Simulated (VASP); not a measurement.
# GaSb (P1) in VASP: a series of runs, part 2 of 2

VASP 6.6.1.

**3. Single point, PBE**

This run uses another cell than the first one, of 30.72 Å³/atom.

INCAR

```
PREC     = Accurate       # precision mode
ENCUT    = 520            # plane-wave cutoff, eV
EDIFF    = 1E-6           # SCF threshold, eV
ISMEAR   = -1             # smearing method
SIGMA    = 0.026          # smearing width, eV
LREAL    = Auto         
LASPH    = True           # aspherical terms in the spheres
NELM     = 100            # most SCF steps
ALGO     = Normal         # electronic algorithm
ISIF     = 2              # what is computed and relaxed
LWAVE    = False          # write WAVECAR
LCHARG   = True           # write CHGCAR
GGA      = PE             # functional
LELF     = True           # ELF
LVHAR    = True         
NBANDS   = 86             # bands
```

KPOINTS

```
regular mesh
0
Gamma
  2 2 2
```

POSCAR

```
GaSb
1.0
    0.0000000000      6.2636710000      6.2636710000
    6.2636710000      0.0000000000      6.2636710000
    6.2636710000      6.2636710000      0.0000000000
Ga Sb
8 8
Direct
   -0.0073717154      0.0212072122     -0.0131937006
   -0.0044392498      0.0091655516      0.5037309590
   -0.0030324869      0.5191379784     -0.0085525724
   -0.0035182244      0.5069472838      0.4960124821
    0.4979071378     -0.0018172251      0.0124459762
    0.5053231563     -0.0063485135      0.4929005690
    0.4940771953      0.5002957531      0.0123847501
    0.5045351999      0.4848111435      0.5056176322
    0.1341643742      0.1200945101      0.1227857434
    0.1283443048      0.1287186859      0.6196892366
    0.1237749396      0.6217511265      0.1248133084
    0.1205867933      0.6263221679      0.6269005827
    0.6157833002      0.1355511808      0.1315734814
    0.6231323452      0.1129958773      0.6297939339
    0.6233591292      0.6176401187      0.1331363828
    0.6277894385      0.6245459731      0.6213678049
```

Potentials or basis: VASP PAW PBE potentials, release 64 (Ga_d, Sb).

The run is started by

```console
> cat potpaw_PBE.64/Ga_d/POTCAR potpaw_PBE.64/Sb/POTCAR > POTCAR
> mpirun -np 1 vasp_std > vasp.out
```

OUTCAR:

```text
PREC = Accurate
   ENCUT = 520
   EDIFF = 1E-6
   ISMEAR = -1
   LREAL = Auto
   LASPH = True
   NELM = 100
   ISIF = 2
   GGA = PE

 ion  position               nearest neighbor table
   1  0.993  0.021  0.987-  10 2.66  13 2.73   9 2.73  11 2.89
   2  0.996  0.009  0.504-  10 2.66  14 2.70   9 2.76  12 2.77
   3  0.997  0.519  0.991-  11 2.63  12 2.64  15 2.71   9 2.89
   4  0.996  0.507  0.496-  16 2.67  11 2.69  12 2.71  10 2.74
[... 916 lines left out ...]
  -------------------------------------------------------------------------------------
  Total       -0.4243680     -0.2486071     -0.3611102      0.9181620      0.8007446     -0.6106666
  in kB       -1.3833637     -0.8104147     -1.1771547      2.9930438      2.6102843     -1.9906639
  external PRESSURE =      -1.1236444 kB  Pullay stress =       0.0000000 kB

 VOLUME and BASIS-vectors are now :
 -----------------------------------------------------------------------------
  energy-cutoff  :      520.00
  volume of cell :      491.49
      direct lattice vectors                 reciprocal lattice vectors
     0.000000000  6.263671000  6.263671000    -0.079825393  0.079825393  0.079825393
     6.263671000  0.000000000  6.263671000     0.079825393 -0.079825393  0.079825393
     6.263671000  6.263671000  0.000000000     0.079825393  0.079825393 -0.079825393

 POSITION                                       TOTAL-FORCE (eV/Angst)
 -----------------------------------------------------------------------------------
      6.31387     12.39853      6.35033        -0.047896      0.633800     -0.346431
      3.21261      9.39107      6.29327        -0.468383     -0.162429     -0.103685
      9.46181     12.45478      9.49639        -0.414110      0.302518     -0.722081
      6.28221      9.34849      9.41698        -0.045915      0.156495     -0.002308
      6.33025      3.19668      9.37101        -0.419741     -0.025222      0.138265
      9.31127      6.25254      9.38908         0.444881      0.199317     -0.195676
[... 8 lines left out ...]
      4.70262      4.73844      7.77321         0.215418      0.052624      0.296457
      7.80399      7.82431      7.84422         0.096024      0.172710     -0.604312
 -----------------------------------------------------------------------------------
    total drift:                                0.005485     -0.001844     -0.001070

  FREE ENERGIE OF THE ION-ELECTRON SYSTEM (eV)
  ---------------------------------------------------
  free  energy   TOTEN  =       -57.2031008818 eV

  energy  without entropy=      -57.2001551884  energy(sigma->0) =      -57.20162804
```

Run time: 8.2 min. Hardware: 1 thread of Intel Xeon 6975P-C (Granite Rapids), shared host; peak memory 0.77 GiB.

What came out:

```yaml
Free_energy: -57.2031 eV
Pressure: -0.1 GPa
Largest_force: 0.886 eV/Å
Band_gap_on_the_k_mesh: 0.17 eV
```

Forces on the atoms (eV/Å):
```
Ga  -0.048  0.634 -0.346
Ga  -0.468 -0.162 -0.104
Ga  -0.414  0.303 -0.722
Ga  -0.046  0.156 -0.002
Ga  -0.420 -0.025  0.138
Ga   0.445  0.199 -0.196
Ga  -0.189 -0.586  0.403
Ga   0.360 -0.134  0.003
Sb   0.648 -0.517 -0.162
Sb   0.035 -0.070  0.151
Sb   0.586 -0.236  0.557
Sb  -0.249 -0.071  0.464
Sb  -0.743  0.036  0.123
Sb   0.193  0.248  0.000
Sb   0.215  0.053  0.296
Sb   0.096  0.173 -0.604
```

Caveat: the k points lie up to 0.43 Å⁻¹ apart; the atoms stand as in a frame of molecular dynamics; spin-orbit coupling is left out, which moves the levels of the heavy elements.
